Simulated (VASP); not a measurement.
# CdS (P6_3mc) in VASP: further runs

Runs on CdS. Level: PBEsol. Tasks: relaxation of the atoms.

All numbers are computed with VASP 6.6.1; they aren't measurements. Logs are shortened: lines on timing, memory, paths and dates and some standing lists are left out, and cuts for length are marked.

## Step 1: The cell of the first run

It takes space group P6_3mc (No. 186, hexagonal). The conventional cell has a = 4.286 Å, b = 4.286 Å, c = 6.505 Å, α = 90.00°, β = 90.00°, γ = 120.00°. Within 3.4 Å of Cd (site symmetry 3m) lie 4 S at 2.54 to 2.58 Å. S (site symmetry 3m) has 4 Cd at 2.54 to 2.58 Å within 3.4 Å.

## Step 2: Relaxation of the atoms, PBEsol (strained cell)

The input, INCAR:

```
SYSTEM = CdS
ALGO     = Normal         ! electronic algorithm
EDIFF    = 1E-7           ! SCF threshold, eV
EDIFFG   = -0.002         ! ionic threshold
ENCUT    = 450            ! plane-wave cutoff, eV
GGA      = PS             ! functional
GGA_COMPAT= .False.      
IBRION   = 2              ! ionic algorithm
ISIF     = 2              ! what is computed and relaxed
ISMEAR   = 0              ! smearing method
LASPH    = .True.         ! aspherical terms in the spheres
LCHARG   = .False.        ! write CHGCAR
LREAL    = .False.        ! projectors in reciprocal space
LWAVE    = .False.        ! write WAVECAR
NELM     = 120            ! most SCF steps
NELMIN   = 4            
NSW      = 60             ! ionic steps
PREC     = Accurate       ! precision mode
SIGMA    = 0.02           ! smearing width, eV
```

The input, KPOINTS:

```
k-points
0
Gamma
  6 6 4
  0 0 0
```

The input, POSCAR:

```
CdS
1.0
    4.2859173375      0.0000000000      0.0000000000
   -2.1429586687      3.7117132928      0.0000000000
    0.0000000000      0.0000000000      6.5054329027
Cd S
2 2
Direct
    0.3333333333      0.6666666667     -0.0066119854
    0.6666666667      0.3333333333      0.4933880146
    0.3333333333      0.6666666667      0.3836119854
    0.6666666667      0.3333333333      0.8836119854
```

Potentials or basis: VASP PAW PBE potentials, release 64 (Cd, S).

Started as:

```console
> cat potpaw_PBE.64/Cd/POTCAR potpaw_PBE.64/S/POTCAR > POTCAR
> mpirun -np 1 vasp_std > vasp.out
```

OUTCAR:

```text
SYSTEM = CdS
   EDIFF = 1E-7
   EDIFFG = -0.002
   ENCUT = 450
   GGA = PS
   IBRION = 2
   ISIF = 2
   ISMEAR = 0
   LASPH = .True.
   LREAL = .False.
   NELM = 120
   NELMIN = 4
   NSW = 60
   PREC = Accurate

 ion  position               nearest neighbor table
   1  0.333  0.667  0.993-   3 2.54   4 2.58   4 2.58   4 2.58
   2  0.667  0.333  0.493-   4 2.54   3 2.58   3 2.58   3 2.58
   3  0.333  0.667  0.384-   1 2.54   2 2.58   2 2.58   2 2.58
   4  0.667  0.333  0.884-   2 2.54   1 2.58   1 2.58   1 2.58

  LATTYP: Found a hexagonal cell.
 ALAT       =     4.2859173375
 C/A-ratio  =     1.5178624295

  Lattice vectors:

 A1 = (   4.2859173375,   0.0000000000,   0.0000000000)
 A2 = (  -2.1429586687,   3.7117132928,   0.0000000000)
 A3 = (   0.0000000000,   0.0000000000,   6.5054329027)

Analysis of symmetry for initial positions (statically):
=====================================================================
 Subroutine PRICEL returns:
 Original cell was already a primitive cell.

 Routine SETGRP: Setting up the symmetry group for a
 hexagonal supercell.

 Subroutine GETGRP returns: Found 12 space group operations
 (whereof  6 operations were pure point group operations)
 out of a pool of 24 trial point group operations.

The static configuration has the point symmetry C_3v.
 The point group associated with its full space group is C_6v.

Analysis of symmetry for dynamics (positions and initial velocities):
=====================================================================
 Subroutine PRICEL returns:
 Original cell was already a primitive cell.

 Routine SETGRP: Setting up the symmetry group for a
 hexagonal supercell.

 Subroutine GETGRP returns: Found 12 space group operations
 (whereof  6 operations were pure point group operations)
 out of a pool of 24 trial point group operations.

The dynamic configuration has the point symmetry C_3v.
 The point group associated with its full space group is C_6v.

 Subroutine INISYM returns: Found 12 space group operations
 (whereof  6 operations are pure point group operations),
 and found     1 'primitive' translations

----------------------------------------------------------------------------------------

                                     Primitive cell

  volume of cell :     103.4891

  direct lattice vectors                    reciprocal lattice vectors
     4.285917337  0.000000000  0.000000000     0.233322279  0.134708680  0.000000000
    -2.142958669  3.711713293  0.000000000     0.000000000  0.269417361  0.000000000
     0.000000000  0.000000000  6.505432903     0.000000000  0.000000000  0.153717672

  length of vectors
     4.285917337  4.285917337  6.505432903     0.269417361  0.269417361  0.153717672

  position of ions in fractional coordinates (direct lattice)
     0.333333333  0.666666667  0.993388015
     0.666666667  0.333333333  0.493388015
     0.333333333  0.666666667  0.383611985
     0.666666667  0.333333333  0.883611985

  ion indices of the primitive-cell ions
   primitive index   ion index
                 1           1
                 2           2
                 3           3
                 4           4

----------------------------------------------------------------------------------------

 KPOINTS: k-points

Automatic generation of k-mesh.
 Grid dimensions read from file:
 generate k-points for:    6    6    4

 Generating k-lattice:

  Cartesian coordinates                     Fractional coordinates (reciprocal lattice)
     0.038887046  0.022451447  0.000000000     0.166666667  0.000000000  0.000000000
     0.000000000  0.044902893  0.000000000     0.000000000  0.166666667  0.000000000
     0.000000000  0.000000000  0.038429418     0.000000000  0.000000000  0.250000000

  Length of vectors
     0.044902893  0.044902893  0.038429418

  Shift w.r.t. Gamma in fractional coordinates (k-lattice)
     0.000000000  0.000000000  0.000000000

 Subroutine IBZKPT returns following result:
 ===========================================

 Found     21 irreducible k-points:

 Following reciprocal coordinates:
            Coordinates               Weight
  0.000000  0.000000  0.000000      1.000000
  0.166667  0.000000  0.000000      6.000000
  0.333333  0.000000  0.000000      6.000000
  0.500000  0.000000  0.000000      3.000000
  0.166667  0.166667  0.000000      6.000000
  0.333333  0.166667  0.000000     12.000000
[... 13 lines left out ...]
  0.333333  0.166667  0.500000     12.000000
  0.333333  0.333333  0.500000      2.000000
   k-points           NKPTS =     21   k-points in BZ     NKDIM =     21   number of bands    NBANDS=     22
   number of dos      NEDOS =    301   number of ions     NIONS =      4
   total plane-waves  NPLWV =  43200
   dimension x,y,z NGX =    30 NGY =   30 NGZ =   48
   dimension x,y,z NGXF=    60 NGYF=   60 NGZF=   96
   ions per type =               2   2
   NGX,Y,Z   is equivalent  to a cutoff of  11.64, 11.64, 12.27 a.u.
   NGXF,Y,Z  is equivalent  to a cutoff of  23.27, 23.27, 24.53 a.u.
 SYSTEM =  CdS
   PREC   = accura    normal or accurate (medium, high low for compatibility)
   ISTART =      0    job   : 0-new  1-cont  2-samecut
   ICHARG =      2    charge: 1-file 2-atom 10-const
   ISPIN  =      1    spin polarized calculation?
   LNONCOLLINEAR =      F non collinear calculations
   LSORBIT =      F    spin-orbit coupling
   LASPH  =      T    aspherical Exc in radial PAW
   ENCUT  =  450.0 eV  33.07 Ry    5.75 a.u.   7.41  7.41 11.25*2*pi/ulx,y,z
   NELM   =    120;   NELMIN=  4; NELMDL= -5     # of ELM steps
   EDIFF  = 0.1E-06   stopping-criterion for ELM
   LREAL  =      F    real-space projection
   EDIFFG = -.2E-02   stopping-criterion for IOM
   NSW    =     60    number of steps for IOM
   IBRION =      2    ionic relax: 0-MD 1-quasi-New 2-CG
   NFREE  =      1    steps in history (QN), initial steepest desc. (CG)
   ISIF   =      2    stress and relaxation
   ISYM   =      2    0-nonsym 1-usesym 2-fastsym
   POTIM  = 0.5000    time-step for ionic-motion
   TEBEG  =    0.0;   TEEND  =   0.0 temperature during run
   PSTRESS=    0.0 pullay stress
   NELECT =      36.0000    total number of electrons
   NUPDOWN=      -1.0000    fix difference up-down
   EMIN   =  10.00;   EMAX   =-10.00  energy-range for DOS
   EFERMI =   0.00;   METHOD = LEGACY
   ISMEAR =     0;   SIGMA  =   0.02  broadening in eV -4-tet -1-fermi 0-gaus
   EFERMI_NEDOS =   21; number of points for ismear=-14 and -15
   IALGO  =     38    algorithm
   IMIX   =      4    mixing-type and parameters
     AMIX     =   0.40;   BMIX     =  1.00
     AMIX_MAG =   1.60;   BMIX_MAG =  1.00
  volume/ion in A,a.u.               =      25.87       174.59
  Fermi-wavevector in a.u.,A,eV,Ry     =   1.151359  2.175754 18.036266  1.325628
  Thomas-Fermi vector in A             =   2.288017
   LORBIT       =      0    0 simple, 1 ext, 2 COOP (PROOUT), +10 PAW based schemes
   GGA     = PS    functional components
   LHFCALC =     F    Hartree Fock is set to
   AEXX    =    0.0000 exact exchange contribution
   IVDW    =     0    specifies the selected vdW correction
   LEPSILON=     F    determine dielectric tensor
   LRPA    =     F    only Hartree local field effects (RPA)
 conjugate gradient relaxation of ions
 non-spin polarized calculation
 Gauss-broadening in eV      SIGMA  =   0.02
  energy-cutoff  :      450.00
  volume of cell :      103.49
 maximum number of plane-waves:      2273
 NGX is ok and might be reduce to    30

--------------------------------------- Ionic step        1  -------------------------------------------

 number of electron      36.0000022 magnetization

 Free energy of the ion-electron system (eV)
  ---------------------------------------------------
  ext. energy  EPLUGINS =         0.00000000
  ---------------------------------------------------
  free energy    TOTEN  =       -13.55252681 eV

  energy without entropy =      -13.55252681  energy(sigma->0) =      -13.55252681

------------------------ aborting loop because EDIFF is reached ----------------------------------------

  FORCE on cell =-STRESS in cart. coord.  units (eV):
  Direction    XX          YY          ZZ          XY          YZ          ZX
  --------------------------------------------------------------------------------------
  -------------------------------------------------------------------------------------
  Total       -2.3226600     -2.3226600     -0.0045726     -0.0000000     -0.0000000      0.0000000
  in kB      -35.9585205    -35.9585205     -0.0707918     -0.0000000     -0.0000000      0.0000000
  external PRESSURE =     -23.9959443 kB  Pullay stress =       0.0000000 kB

 VOLUME and BASIS-vectors are now :
 -----------------------------------------------------------------------------
  energy-cutoff  :      450.00
  volume of cell :      103.49
      direct lattice vectors                 reciprocal lattice vectors
     4.285917337  0.000000000  0.000000000     0.233322279  0.134708680  0.000000000
    -2.142958669  3.711713293  0.000000000     0.000000000  0.269417361  0.000000000
     0.000000000  0.000000000  6.505432903     0.000000000  0.000000000  0.153717672
[... 39 lines left out ...]
 POSITION                                       TOTAL-FORCE (eV/Angst)
 -----------------------------------------------------------------------------------
     -0.00000      2.47448      6.45946        -0.000000      0.000000     -0.035808
      2.14296      1.23724      3.20674         0.000000     -0.000000     -0.035808
     -0.00000      2.47448      2.49852         0.000000      0.000000      0.035808
      2.14296      1.23724      5.75124        -0.000000     -0.000000      0.035808
 -----------------------------------------------------------------------------------
    total drift:                               -0.000000     -0.000000      0.000583

  FREE ENERGIE OF THE ION-ELECTRON SYSTEM (eV)
  ---------------------------------------------------
  free  energy   TOTEN  =       -13.5531020983 eV

  energy  without entropy=      -13.5531020983  energy(sigma->0) =      -13.55310210

--------------------------------------- Ionic step        3  -------------------------------------------

 number of electron      36.0000018 magnetization

 Free energy of the ion-electron system (eV)
  ---------------------------------------------------
  ext. energy  EPLUGINS =         0.00000000
  ---------------------------------------------------
  free energy    TOTEN  =       -13.55341014 eV

  energy without entropy =      -13.55341014  energy(sigma->0) =      -13.55341014

 E-fermi :   1.0185     XC(G=0):  -9.1710

 val. band max:        0.9049839012   @ k =   0.0000   0.0000   0.0000
 cond. band min:       1.8512029807   @ k =   0.0000   0.0000   0.0000
 fundamental gap:      0.9462190795
 Fermi energy:         1.0184581927

 k-point     1 :       0.0000    0.0000    0.0000
  band No.  band energies     occupation
      1     -11.2637      2.00000
      2     -10.8112      2.00000
      3      -6.6933      2.00000
      4      -6.6933      2.00000
      5      -6.6609      2.00000
      6      -6.6229      2.00000
[... 14 lines left out ...]
     21       6.9691      0.00000
     22       6.9691      0.00000
[... 520 lines left out ...]
 POSITION                                       TOTAL-FORCE (eV/Angst)
 -----------------------------------------------------------------------------------
     -0.00000      2.47448      6.45531        -0.000000      0.000000     -0.001286
      2.14296      1.23724      3.20259         0.000000     -0.000000     -0.001286
     -0.00000      2.47448      2.50267        -0.000000     -0.000000      0.001286
      2.14296      1.23724      5.75539         0.000000     -0.000000      0.001286
 -----------------------------------------------------------------------------------
    total drift:                               -0.000000     -0.000000      0.000798

  FREE ENERGIE OF THE ION-ELECTRON SYSTEM (eV)
  ---------------------------------------------------
  free  energy   TOTEN  =       -13.5534101416 eV

  energy  without entropy=      -13.5534101416  energy(sigma->0) =      -13.55341014

 reached required accuracy - stopping structural energy minimisation
```

It took 51 s on 1 thread of AMD EPYC 9755, shared host; peak memory 0.18 GiB.

What came out:

* Free energy: -13.5534 eV
* Energy gained by relaxing: 0.2 meV/atom
* Ionic steps: 3
* Pressure after relaxing: -2.5 GPa
* Band gap on the k mesh: 0.95 eV

The path:
| step | energy change (eV) | largest force (eV/Å) | pressure (GPa) |
| --- | --- | --- | --- |
| 1 | 0.0000 | 0.0613 | -2.40 |
| 2 | -0.0006 | 0.0358 | -2.42 |
| 3 | -0.0009 | 0.0013 | -2.45 |

Final structure:
```
Cd S
1.0
     4.28592    0.00000    0.00000
    -2.14296    3.71171    0.00000
     0.00000    0.00000    6.50543
Cd S
2 2
Direct
  0.33333 0.66667 0.99229
  0.66667 0.33333 0.49229
  0.33333 0.66667 0.38471
  0.66667 0.33333 0.88470
```

Levels at points of the mesh, in eV from the valence-band top:
```csv
k point,band 15,band 16,band 17,band 18,band 19,band 20,band 21,band 22
"(0.00, 0.00, 0.00)",-0.91,-0.12,-0.12,0.00,0.95,2.10,6.06,6.06
"(0.50, 0.00, 0.00)",-2.49,-1.99,-1.18,-0.83,3.38,3.54,5.24,6.40
"(0.00, 0.00, 0.50)",-0.52,-0.52,-0.52,-0.52,2.50,2.50,6.13,6.13
"(0.50, 0.00, 0.50)",-1.44,-1.44,-1.06,-1.06,3.41,3.41,5.19,5.19
```

Caveat: the cell differs from its parent crystal (strained cell); the PAW data sets were made with another functional, which shifts forces and pressure a little.

## Step 3: Relaxation of the atoms, PBEsol (strained cell)

The input, INCAR:

```
PREC = Accurate ; ENCUT = 450
EDIFF = 1E-7 ; ISMEAR = 0
SIGMA = 0.02 ; LREAL = False
LASPH = True ; NELM = 120
ALGO = Normal ; ISIF = 2
LWAVE = False ; LCHARG = False
GGA = PS ; IBRION = 2
NSW = 60 ; EDIFFG = -0.002
GGA_COMPAT = False ; NELMIN = 4
```

The input, KPOINTS:

```
regular mesh
0
Gamma
  6 6 4
```

The input, POSCAR:

```
CdS
1.0
    4.2859173375      0.0000000000      0.0000000000
   -2.1429586687      3.7117132928      0.0000000000
    0.0000000000      0.0000000000      6.5511378208
Cd S
2 2
Direct
    0.3333333333      0.6666666667      0.0001621473
    0.6666666667      0.3333333333      0.5001621473
    0.3333333333      0.6666666667      0.3768378527
    0.6666666667      0.3333333333      0.8768378527
```

Potentials or basis: VASP PAW PBE potentials, release 64 (Cd, S).

Started as:

```console
> cat potpaw_PBE.64/Cd/POTCAR potpaw_PBE.64/S/POTCAR > POTCAR
> mpirun -np 1 vasp_std > vasp.out
```

It took 72 s on 1 thread of AMD EPYC 9755, shared host; peak memory 0.18 GiB.

The run converged. Its results:

* Free energy: -13.5513 eV
* Energy gained by relaxing: 9.6 meV/atom
* Ionic steps: 3
* Pressure after relaxing: -2.8 GPa
* Band gap on the k mesh: 0.94 eV

Stress tensor (GPa, compression positive):
```
-3.73  0.00  0.00
 0.00 -3.73  0.00
 0.00  0.00 -0.85
```

The path:
| step | energy change (eV) | largest force (eV/Å) | pressure (GPa) |
| --- | --- | --- | --- |
| 1 | 0.0000 | 0.4551 | -2.30 |
| 2 | -0.0289 | 0.2095 | -2.58 |
| 3 | -0.0382 | 0.0011 | -2.77 |

Final structure:
```cif
data_structure
_symmetry_space_group_name_H-M 'P 1'
_symmetry_Int_Tables_number 1
_cell_length_a 4.2859
_cell_length_b 4.2859
_cell_length_c 6.5511
_cell_angle_alpha 90.000
_cell_angle_beta 90.000
_cell_angle_gamma 120.000
_cell_volume 104.22
loop_
_atom_site_label
_atom_site_type_symbol
_atom_site_fract_x
_atom_site_fract_y
_atom_site_fract_z
_atom_site_occupancy
Cd1 Cd 0.33333 0.66667 0.99329 1
Cd2 Cd 0.66667 0.33333 0.49329 1
S1 S 0.33333 0.66667 0.38371 1
S2 S 0.66667 0.33333 0.88371 1
```

Levels at points of the mesh, in eV from the valence-band top:
| k point | band 15 | band 16 | band 17 | band 18 | band 19 | band 20 | band 21 | band 22 |
| --- | --- | --- | --- | --- | --- | --- | --- | --- |
| (0.00, 0.00, 0.00) | -0.89 | -0.11 | -0.11 | 0.00 | 0.94 | 2.15 | 6.09 | 6.09 |
| (0.50, 0.00, 0.00) | -2.47 | -1.95 | -1.18 | -0.81 | 3.42 | 3.52 | 5.22 | 6.35 |
| (0.00, 0.00, 0.50) | -0.51 | -0.51 | -0.51 | -0.51 | 2.50 | 2.50 | 6.11 | 6.11 |
| (0.50, 0.00, 0.50) | -1.41 | -1.41 | -1.07 | -1.07 | 3.39 | 3.39 | 5.19 | 5.19 |

Caveat: the cell differs from its parent crystal (strained cell); the PAW data sets were made with another functional, which shifts forces and pressure a little.
